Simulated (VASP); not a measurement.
PbSeS, 3 atoms in the cell. The cell holds a slab with vacuum, 3 atoms: a = 3.894 Å, b = 3.894 Å, c = 30.132 Å, α = 90.00°, β = 90.00°, γ = 120.00°. 

```yaml
Program: VASP 6.6.1
Task: single point
Functional: r2SCANh
Potentials_or_basis: VASP PAW PBE potentials, release 64 (Pb_d, S, Se)
Cutoff: 520 eV
k_mesh: 6 × 6 × 1
Occupations: gaussian, width 0.01 eV
Spin: no spin polarisation
Dipole_correction: yes
Grid_for_exact_exchange_PRECFOCK: Normal
Further_INCAR_settings: ALGO = Normal; EDIFF = 1e-06; NBANDS = 20
Share_of_exact_exchange: 0.1
```

Potentials or basis: VASP PAW PBE potentials, release 64 (Pb_d, S, Se).

The run is started by

```sh
$ cat potpaw_PBE.64/Pb_d/POTCAR potpaw_PBE.64/S/POTCAR potpaw_PBE.64/Se/POTCAR > POTCAR
$ cp INCAR.step1 INCAR
$ mpirun -np 1 vasp_std > vasp.out
$ cp INCAR.step2 INCAR
$ mpirun -np 1 vasp_std > vasp.out
```

Hardware: 1 thread of Oxide Virtual Turin-like Processor (shared host).

Problem. How long does it take, and how much memory?

Solution. Run time: 81 min on 1 thread of Oxide Virtual Turin-like Processor, on a shared host, peak memory 0.61 GiB. Counts: k points 7.
